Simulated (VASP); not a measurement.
# BP (F-43m) in VASP: further runs

The runs below take BP through elastic constants, with r2SCAN.

Program: VASP 6.6.1. These are calculated values, not measurements. Logs are shortened: lines on timing, memory, paths and dates and some standing lists are left out, and cuts for length are marked.

### 1 The cell of the first run

It takes space group F-43m (No. 216, cubic). Conventional cell: a = 4.528 Å, b = 4.528 Å, c = 4.528 Å, α = 90.00°, β = 90.00°, γ = 90.00°. Within 2.6 Å of B (site symmetry -43m) lie 4 P at 1.96 Å. Within 2.6 Å of P (site symmetry -43m) lie 4 B at 1.96 Å.

### 2 Elastic constants, r2SCAN

Contents of INCAR:

```
SYSTEM = BP
ALGO = Normal ; EDIFF = 1E-8
ENCUT = 600 ; IBRION = 6
ISIF = 3 ; ISMEAR = 0
LASPH = .TRUE. ; LCHARG = .FALSE.
LMIXTAU = .TRUE. ; LREAL = .FALSE.
LWAVE = .FALSE. ; METAGGA = R2SCAN
NELM = 100 ; NFREE = 2
NSW = 1 ; POTIM = 0.015
PREC = Accurate ; SIGMA = 0.01
```

Contents of KPOINTS:

```
k-points
0
G
  8 8 8
  0 0 0
```

Contents of POSCAR:

```
BP
1.0
    0.0000000000      2.2639174542      2.2639174542
    2.2639174542      0.0000000000      2.2639174542
    2.2639174542      2.2639174542      0.0000000000
B P
1 1
Direct
    0.0000000000      0.0000000000      0.0000000000
    0.7500000000      0.7500000000      0.7500000000
```

Potentials or basis: VASP PAW PBE potentials, release 64 (B, P).

Started as:

```sh
cat potpaw_PBE.64/B/POTCAR potpaw_PBE.64/P/POTCAR > POTCAR
mpirun -np 1 vasp_std > vasp.out
```

OUTCAR:

```text
SYSTEM = BP
   EDIFF = 1E-8
   ENCUT = 600
   IBRION = 6
   ISIF = 3
   ISMEAR = 0
   LASPH = .TRUE.
   LREAL = .FALSE.
   METAGGA = R2SCAN
   NELM = 100
   NFREE = 2
   NSW = 1
   POTIM = 0.015
   PREC = Accurate

 ion  position               nearest neighbor table
   1  0.000  0.000  0.000-   2 1.96   2 1.96   2 1.96   2 1.96
   2  0.750  0.750  0.750-   1 1.96   1 1.96   1 1.96   1 1.96

  LATTYP: Found a face centered cubic cell.
 ALAT       =     4.5278349084

  Lattice vectors:

 A1 = (   0.0000000000,   2.2639174542,   2.2639174542)
 A2 = (   2.2639174542,   0.0000000000,   2.2639174542)
 A3 = (   2.2639174542,   2.2639174542,   0.0000000000)

Analysis of symmetry for initial positions (statically):
=====================================================================
 Subroutine PRICEL returns:
 Original cell was already a primitive cell.

 Routine SETGRP: Setting up the symmetry group for a
 face centered cubic supercell.

 Subroutine GETGRP returns: Found 24 space group operations
 (whereof 24 operations were pure point group operations)
 out of a pool of 48 trial point group operations.

The static configuration has the point symmetry T_d .

Analysis of symmetry for dynamics (positions and initial velocities):
=====================================================================
 Subroutine PRICEL returns:
 Original cell was already a primitive cell.

 Routine SETGRP: Setting up the symmetry group for a
 face centered cubic supercell.

 Subroutine GETGRP returns: Found 24 space group operations
 (whereof 24 operations were pure point group operations)
 out of a pool of 48 trial point group operations.

The dynamic configuration has the point symmetry T_d .

 Subroutine INISYM returns: Found 24 space group operations
 (whereof 24 operations are pure point group operations),
 and found     1 'primitive' translations

----------------------------------------------------------------------------------------

                                     Primitive cell

  volume of cell :      23.2066

  direct lattice vectors                    reciprocal lattice vectors
     0.000000000  2.263917454  2.263917454    -0.220856109  0.220856109  0.220856109
     2.263917454  0.000000000  2.263917454     0.220856109 -0.220856109  0.220856109
     2.263917454  2.263917454  0.000000000     0.220856109  0.220856109 -0.220856109

  length of vectors
     3.201662768  3.201662768  3.201662768     0.382534002  0.382534002  0.382534002

  position of ions in fractional coordinates (direct lattice)
     0.000000000  0.000000000  0.000000000
     0.750000000  0.750000000  0.750000000

  ion indices of the primitive-cell ions
   primitive index   ion index
                 1           1
                 2           2

----------------------------------------------------------------------------------------

 KPOINTS: k-points

Automatic generation of k-mesh.
 Grid dimensions read from file:
 generate k-points for:    8    8    8

 Generating k-lattice:

  Cartesian coordinates                     Fractional coordinates (reciprocal lattice)
    -0.027607014  0.027607014  0.027607014     0.125000000  0.000000000  0.000000000
     0.027607014 -0.027607014  0.027607014     0.000000000  0.125000000  0.000000000
     0.027607014  0.027607014 -0.027607014     0.000000000  0.000000000  0.125000000

  Length of vectors
     0.047816750  0.047816750  0.047816750

  Shift w.r.t. Gamma in fractional coordinates (k-lattice)
     0.000000000  0.000000000  0.000000000

 Subroutine IBZKPT returns following result:
 ===========================================

 Found     29 irreducible k-points:

 Following reciprocal coordinates:
            Coordinates               Weight
  0.000000  0.000000  0.000000      1.000000
  0.125000  0.000000  0.000000      8.000000
  0.250000  0.000000  0.000000      8.000000
  0.375000  0.000000  0.000000      8.000000
[... 48 lines left out ...]
   TEBEG  =    0.0;   TEEND  =   0.0 temperature during run
   PSTRESS=    0.0 pullay stress
   NELECT =       8.0000    total number of electrons
   NUPDOWN=      -1.0000    fix difference up-down
   EMIN   =  10.00;   EMAX   =-10.00  energy-range for DOS
   EFERMI =   0.00;   METHOD = LEGACY
   ISMEAR =     0;   SIGMA  =   0.01  broadening in eV -4-tet -1-fermi 0-gaus
   EFERMI_NEDOS =   21; number of points for ismear=-14 and -15
   IALGO  =     38    algorithm
   IMIX   =      4    mixing-type and parameters
     AMIX     =   0.40;   BMIX     =  1.00
     AMIX_MAG =   1.60;   BMIX_MAG =  1.00
  volume/ion in A,a.u.               =      11.60        78.30
  Fermi-wavevector in a.u.,A,eV,Ry     =   1.147892  2.169201 17.927789  1.317655
  Thomas-Fermi vector in A             =   2.284569
   LORBIT       =      0    0 simple, 1 ext, 2 COOP (PROOUT), +10 PAW based schemes
   METAGGA = R2SCAN    functional components
   LHFCALC =     F    Hartree Fock is set to
   AEXX    =    0.0000 exact exchange contribution
[... 53 lines left out ...]
  ---------------------------------------------------
  ext. energy  EPLUGINS =         0.00000000
  ---------------------------------------------------
  free energy    TOTEN  =       -17.30973217 eV

  energy without entropy =      -17.30973217  energy(sigma->0) =      -17.30973217

 E-fermi :   7.7176     XC(G=0): -11.5309

 val. band max:        7.5934768894   @ k =   0.0000   0.0000   0.0000
 cond. band min:       8.9369821516   @ k =   0.0000   0.3750   0.3750
 fundamental gap:      1.3435052623
 Fermi energy:         7.7175601093

 k-point     1 :       0.0000    0.0000    0.0000
  band No.  band energies     occupation
      1      -8.8518      2.00000
      2       7.3453      2.00000
      3       7.4706      2.00000
      4       7.5935      2.00000
      5      11.0386      0.00000
      6      11.1192      0.00000
      7      11.2028      0.00000
      8      15.5882      0.00000
[... 243 lines left out ...]
 k-point    24 :      -0.3750    0.2500    0.1250
  band No.  band energies     occupation
      1      -4.6414      2.00000
      2      -1.4443      2.00000
      3       2.6940      2.00000
      4       4.1295      2.00000
      5      11.9879      0.00000
      6      13.0576      0.00000
      7      16.4163      0.00000
      8      18.0337      0.00000

 [... further k-points ...]
[... 5 lines left out ...]
  --------------------------------------------------------------------------------------
  -------------------------------------------------------------------------------------
  Total        0.0724853      0.0763661      0.0763661      0.0000000     -0.1055401      0.0000000
  in kB        5.0043648      5.2722930      5.2722930      0.0000000     -7.2864574      0.0000000
  external PRESSURE =       5.1829836 kB  Pullay stress =       0.0000000 kB
[... 17 lines left out ...]
  FREE ENERGIE OF THE ION-ELECTRON SYSTEM (eV)
  ---------------------------------------------------
  free  energy   TOTEN  =       -17.3097321691 eV

  energy  without entropy=      -17.3097321691  energy(sigma->0) =      -17.30973217

 INTERNAL STRAIN TENSORS FROM STRAINED CELLS
 ============================================

 INTERNAL STRAIN TENSOR FOR ION    1 for displacements in x,y,z  (eV/Angst):
          X           Y           Z          XY          YZ          ZX
  --------------------------------------------------------------------------------
  x     0.00000     0.00000    -0.00000     0.00000    -7.03563    -0.00000
  y     0.00000     0.00000    -0.00000     0.00000     0.00000    -7.03573
  z     0.00000     0.00000    -0.00000    -7.03542     0.00000     0.00000

 INTERNAL STRAIN TENSORS FROM DISPLACED ATOMS
 ============================================

 INTERNAL STRAIN TENSOR FOR ION    1 for displacements in x,y,z  (eV/Angst):
          X           Y           Z          XY          YZ          ZX
  --------------------------------------------------------------------------------
  x    -0.00000     0.00000     0.00000     0.00000    -7.02588     0.00000
  y    -0.00000    -0.00000    -0.00000     0.00000     0.00000    -7.02588
  z     0.00000     0.00000    -0.00000    -7.02588     0.00000     0.00000

 INTERNAL STRAIN TENSOR FOR ION    2 for displacements in x,y,z  (eV/Angst):
          X           Y           Z          XY          YZ          ZX
  --------------------------------------------------------------------------------
  x    -0.00000     0.00000     0.00000     0.00000     7.03675     0.00000
  y     0.00000    -0.00000     0.00000     0.00000     0.00000     7.03675
  z     0.00000     0.00000    -0.00000     7.03675     0.00000     0.00000

 Eigenvectors and eigenvalues of the dynamical matrix
 ----------------------------------------------------

   1 f  =   24.667595 THz   154.991069 2PiTHz  822.822395 cm-1   102.016929 meV
             X         Y         Z           dx          dy          dz
      0.000000  0.000000  0.000000     0.000000    0.860980    0.000000
      3.395876  3.395876  3.395876     0.000000   -0.508639    0.000000
[... 21 lines left out ...]
   6 f/i=    0.000428 THz     0.002688 2PiTHz    0.014271 cm-1     0.001769 meV
             X         Y         Z           dx          dy          dz
      0.000000  0.000000  0.000000    -0.413992    0.287003    0.070382
      3.395876  3.395876  3.395876    -0.700770    0.485813    0.119136

--------------------------------------------------------------------------------------------------------

 ELASTIC MODULI CONTR FROM IONIC RELAXATION (kBar)
 Direction    XX          YY          ZZ          XY          YZ          ZX
 --------------------------------------------------------------------------------
 XX          -0.0000     -0.0000      0.0000      0.0000     -0.0000     -0.0000
 YY          -0.0000     -0.0000     -0.0000      0.0000      0.0000     -0.0000
 ZZ           0.0000     -0.0000     -0.0000     -0.0000      0.0000     -0.0000
 XY           0.0000      0.0000     -0.0000   -171.0745      0.0000      0.0000
 YZ          -0.0000      0.0000      0.0000      0.0000   -171.0745      0.0000
 ZX          -0.0000     -0.0000     -0.0000      0.0000      0.0000   -171.0745
 --------------------------------------------------------------------------------

 TOTAL ELASTIC MODULI (kBar)
 Direction    XX          YY          ZZ          XY          YZ          ZX
 --------------------------------------------------------------------------------
 XX        3655.5142    749.5876    749.5876      0.0000     -0.0000      0.0000
 YY         749.5876   3655.5142    749.5876      0.0000      0.0000     -0.0000
 ZZ         749.5876    749.5876   3655.5142     -0.0000      0.0000     -0.0000
 XY           0.0000      0.0000     -0.0000   2003.7626      0.0000      0.0000
 YZ          -0.0000      0.0000      0.0000      0.0000   2003.7626      0.0000
 ZX           0.0000     -0.0000     -0.0000      0.0000      0.0000   2003.7626
 --------------------------------------------------------------------------------
```

Wall time 16 min (1 thread of AMD EPYC 9R45 (Zen 5), shared host); peak memory 0.2 GiB.

Results:

| Quantity | Value |
| --- | --- |
| Elastic constants C11, C12, C44 | 366, 75, 200 GPa |
| Voigt bulk modulus | 172 GPa |
| Highest phonon frequency at Γ, LO-TO splitting left out | 823 cm⁻¹ |

Phonon frequencies in cm⁻¹ (negative: imaginary):
```
              q point        frequencies
(0.000, 0.000, 0.000)  0 0 0 823 823 823
```

Elastic tensor in Voigt notation (GPa, in the Cartesian axes of the cell as first typed):
```
366  75  75   0   0   0
 75 366  75   0   0   0
 75  75 366   0   0   0
  0   0   0 200   0   0
  0   0   0   0 200   0
  0   0   0   0   0 200
```

Clamped-ion elastic tensor (GPa):
```
366  75  75   0   0   0
 75 366  75   0   0   0
 75  75 366   0   0   0
  0   0   0 217   0   0
  0   0   0   0 217   0
  0   0   0   0   0 217
```

Pressure term: the cell is under a pressure of 0.50 GPa, the mean of the first three numbers on the first "in kB" line of OUTCAR. That line isn't among those quoted here. By the convention of its IBRION = 6 tables, VASP leaves the pressure out of the nine constants of the upper-left block (C11, C12, …, C33). The slopes of stress against strain, which give the moduli and decide stability, include it. So 0.50 GPa was added to those nine, and the others, such as C44, are unchanged. The table in the OUTCAR excerpt is as VASP printed it.

Caveat: the PAW data sets were made with another functional, which shifts forces and pressure a little.

### 3 Elastic constants, r2SCAN

This run uses another cell than the first one, of 11.67 Å³/atom.

Contents of INCAR:

```
ALGO = Normal ; EDIFF = 1E-8
ENCUT = 600 ; IBRION = 6
ISIF = 3 ; ISMEAR = 0
LASPH = T ; LCHARG = F
LMIXTAU = T ; LREAL = F
LWAVE = F ; METAGGA = R2SCAN
NELM = 80 ; NFREE = 2
NSW = 1 ; POTIM = 0.015
PREC = Accurate ; SIGMA = 0.01
```

Contents of KPOINTS:

```
k-points
0
Gamma
  8 8 8
```

Contents of POSCAR:

```
BP
1.0
    0.0000000000      2.2682552984      2.2682552984
    2.2682552984      0.0000000000      2.2682552984
    2.2682552984      2.2682552984      0.0000000000
B P
1 1
Direct
    0.0000000000      0.0000000000      0.0000000000
    0.7500000000      0.7500000000      0.7500000000
```

Potentials or basis: VASP PAW PBE potentials, release 64 (B, P).

Started as:

```sh
cat potpaw_PBE.64/B/POTCAR potpaw_PBE.64/P/POTCAR > POTCAR
mpirun -np 1 vasp_std > vasp.out
```

Run time: 18 min. Hardware: 1 thread of AMD EPYC 9R45 (Zen 5), shared host; peak memory 0.19 GiB.

Results (log left out):

* Elastic constants C11, C12, C44: 361, 72, 198 GPa
* Voigt bulk modulus: 169 GPa
* Highest phonon frequency at Γ, LO-TO splitting left out: 818 cm⁻¹

Phonon frequencies in cm⁻¹ (negative: imaginary):
| q point | frequencies |
| --- | --- |
| (0.000, 0.000, 0.000) | 0 0 0 818 818 818 |

Elastic tensor in Voigt notation (GPa, in the Cartesian axes of the cell as first typed):
```
361  72  72   0   0   0
 72 361  72   0   0   0
 72  72 361   0   0   0
  0   0   0 198   0   0
  0   0   0   0 198   0
  0   0   0   0   0 198
```

Clamped-ion elastic tensor (GPa):
```
361  72  72   0   0   0
 72 361  72   0   0   0
 72  72 361   0   0   0
  0   0   0 214   0   0
  0   0   0   0 214   0
  0   0   0   0   0 214
```

Pressure term: here the cell is under a tension of 0.48 GPa (a pressure of −0.48 GPa), so 0.48 GPa was taken from the nine constants of the upper-left block (C11, C12, …, C33). That makes C11 361 GPa in place of 362.

Caveat: the PAW data sets were made with another functional, which shifts forces and pressure a little.

### 4 Elastic constants, r2SCAN

This run uses another cell than the first one, of 10.81 Å³/atom.

Contents of INCAR:

```
SYSTEM = BP
ALGO = Normal
EDIFF = 1E-8
ENCUT = 600
IBRION = 6
ISIF = 3
ISMEAR = 0
LASPH = .True.
LCHARG = .False.
LMIXTAU = .True.
LREAL = .False.
LWAVE = .False.
METAGGA = R2SCAN
NELM = 80
NFREE = 2
NSW = 1
POTIM = 0.015
PREC = Accurate
SIGMA = 0.01
```

Contents of KPOINTS:

```
k-points
0
Gamma
  8 8 8
  0 0 0
```

Contents of POSCAR:

```
BP
1.0
    0.0000000000      2.2110775689      2.2110775689
    2.2110775689      0.0000000000      2.2110775689
    2.2110775689      2.2110775689      0.0000000000
B P
1 1
Direct
    0.0000000000      0.0000000000      0.0000000000
    0.7500000000      0.7500000000      0.7500000000
```

Started as:

```sh
cat potpaw_PBE.64/B/POTCAR potpaw_PBE.64/P/POTCAR > POTCAR
mpirun -np 1 vasp_std > vasp.out
```

Wall time 15 min (1 thread of Intel Xeon 6975P-C (Granite Rapids), shared host); peak memory 0.22 GiB.

The run converged. Its results:

- Elastic constants C11, C12, C44: 427, 119, 227 GPa
- Voigt bulk modulus: 222 GPa
- Highest phonon frequency at Γ, LO-TO splitting left out: 882 cm⁻¹

Phonon frequencies in cm⁻¹ (negative: imaginary):
```csv
q point,frequencies
"(0.000, 0.000, 0.000)",0 0 0 882 882 882
```

Elastic tensor in Voigt notation (GPa, in the Cartesian axes of the cell as first typed):
```
427 119 119   0   0   0
119 427 119   0   0   0
119 119 427   0   0   0
  0   0   0 227   0   0
  0   0   0   0 227   0
  0   0   0   0   0 227
```

Clamped-ion elastic tensor (GPa):
```
427 119 119   0   0   0
119 427 119   0   0   0
119 119 427   0   0   0
  0   0   0 262   0   0
  0   0   0   0 262   0
  0   0   0   0   0 262
```

Pressure term: here the cell is under a pressure of 14.4 GPa, so 14.4 GPa was added to the nine constants of the upper-left block (C11, C12, …, C33). That makes C11 427 GPa in place of 413, and the Voigt bulk modulus 222 GPa in place of 208.

Caveat: the cell is under stress, which shifts elastic constants; the PAW data sets were made with another functional, which shifts forces and pressure a little.

### 5 Elastic constants, r2SCAN

This run uses another cell than the first one, of 11.06 Å³/atom.

Contents of INCAR:

```
SYSTEM = BP
PREC = Accurate
ENCUT = 600
EDIFF = 1E-8
ISMEAR = 0
SIGMA = 0.01
LREAL = .False.
LASPH = .True.
NELM = 60
ALGO = Normal
ISIF = 3
LWAVE = .False.
LCHARG = .False.
METAGGA = R2SCAN
LMIXTAU = .True.
NBANDS = 11
IBRION = 6
NFREE = 2
POTIM = 0.015
NSW = 1
```

Contents of KPOINTS:

```
Automatic mesh
0
Gamma
  8 8 8
  0 0 0
```

Contents of POSCAR:

```
BP
1.0
    0.0000000000      2.2283485030      2.2283485030
    2.2283485030      0.0000000000      2.2283485030
    2.2283485030      2.2283485030      0.0000000000
B P
1 1
Direct
    0.0000000000      0.0000000000      0.0000000000
    0.7500000000      0.7500000000      0.7500000000
```

Started as:

```sh
cat potpaw_PBE.64/B/POTCAR potpaw_PBE.64/P/POTCAR > POTCAR
mpirun -np 1 vasp_std > vasp.out
```

Run time: 49 min. Hardware: 1 thread of Intel Xeon 8259CL, shared host; peak memory 0.23 GiB.

It converged, with:

```yaml
Elastic_constants_C11_C12_C44: 406, 104, 219 GPa
Voigt_bulk_modulus: 205 GPa
Highest_phonon_frequency_at_Γ_LO-TO_splitting_left_out: 862 cm⁻¹
```

Phonon frequencies in cm⁻¹ (negative: imaginary):
```tsv
q point	frequencies
(0.000, 0.000, 0.000)	0 0 0 862 862 862
```

Elastic tensor in Voigt notation (GPa, in the Cartesian axes of the cell as first typed):
```
406 104 104   0   0   0
104 406 104   0   0   0
104 104 406   0   0   0
  0   0   0 219   0   0
  0   0   0   0 219   0
  0   0   0   0   0 219
```

Clamped-ion elastic tensor (GPa):
```
406 104 104   0   0   0
104 406 104   0   0   0
104 104 406   0   0   0
  0   0   0 247   0   0
  0   0   0   0 247   0
  0   0   0   0   0 247
```

Pressure term: here the cell is under a pressure of 9.4 GPa, so 9.4 GPa was added to the nine constants of the upper-left block (C11, C12, …, C33). That makes C11 406 GPa in place of 397, and the Voigt bulk modulus 205 GPa in place of 195.

Caveat: the cell is under stress, which shifts elastic constants; the PAW data sets were made with another functional, which shifts forces and pressure a little.

### 6 Elastic constants, r2SCAN

This run uses another cell than the first one, of 11.23 Å³/atom.

Contents of INCAR:

```
SYSTEM = BP
  ALGO = Normal
  EDIFF = 1E-8
  ENCUT = 600
  IBRION = 6
  ISIF = 3
  ISMEAR = 0
  LASPH = .True.
  LCHARG = .False.
  LMIXTAU = .True.
  LREAL = .False.
  LWAVE = .False.
  METAGGA = R2SCAN
  NELM = 100
  NFREE = 2
  NSW = 1
  POTIM = 0.015
  PREC = Accurate
  SIGMA = 0.01
```

Contents of KPOINTS:

```
k-points
0
Gamma
  8 8 8
  0 0 0
```

Contents of POSCAR:

```
BP
1.0
    0.0000000000      2.2394873534      2.2394873534
    2.2394873534      0.0000000000      2.2394873534
    2.2394873534      2.2394873534      0.0000000000
B P
1 1
Direct
    0.0000000000      0.0000000000      0.0000000000
    0.7500000000      0.7500000000      0.7500000000
```

Potentials or basis: VASP PAW PBE potentials, release 64 (B, P).

Started as:

```sh
cat potpaw_PBE.64/B/POTCAR potpaw_PBE.64/P/POTCAR > POTCAR
mpirun -np 1 vasp_std > vasp.out
```

Run time: 35 min. Hardware: 1 thread of Intel Xeon 8259CL, shared host; peak memory 0.23 GiB.

It converged, with:

```yaml
Elastic_constants_C11_C12_C44: 393, 95, 213 GPa
Voigt_bulk_modulus: 194 GPa
Highest_phonon_frequency_at_Γ_LO-TO_splitting_left_out: 850 cm⁻¹
```

Phonon frequencies in cm⁻¹ (negative: imaginary):
| q point | frequencies |
| --- | --- |
| (0.000, 0.000, 0.000) | 0 0 0 850 850 850 |

Elastic tensor in Voigt notation (GPa, in the Cartesian axes of the cell as first typed):
```
393  95  95   0   0   0
 95 393  95   0   0   0
 95  95 393   0   0   0
  0   0   0 213   0   0
  0   0   0   0 213   0
  0   0   0   0   0 213
```

Clamped-ion elastic tensor (GPa):
```
393  95  95   0   0   0
 95 393  95   0   0   0
 95  95 393   0   0   0
  0   0   0 237   0   0
  0   0   0   0 237   0
  0   0   0   0   0 237
```

Pressure term: here the cell is under a pressure of 6.5 GPa, so 6.5 GPa was added to the nine constants of the upper-left block (C11, C12, …, C33). That makes C11 393 GPa in place of 387, and the Voigt bulk modulus 194 GPa in place of 188.

Caveat: the cell is under stress, which shifts elastic constants; the PAW data sets were made with another functional, which shifts forces and pressure a little.
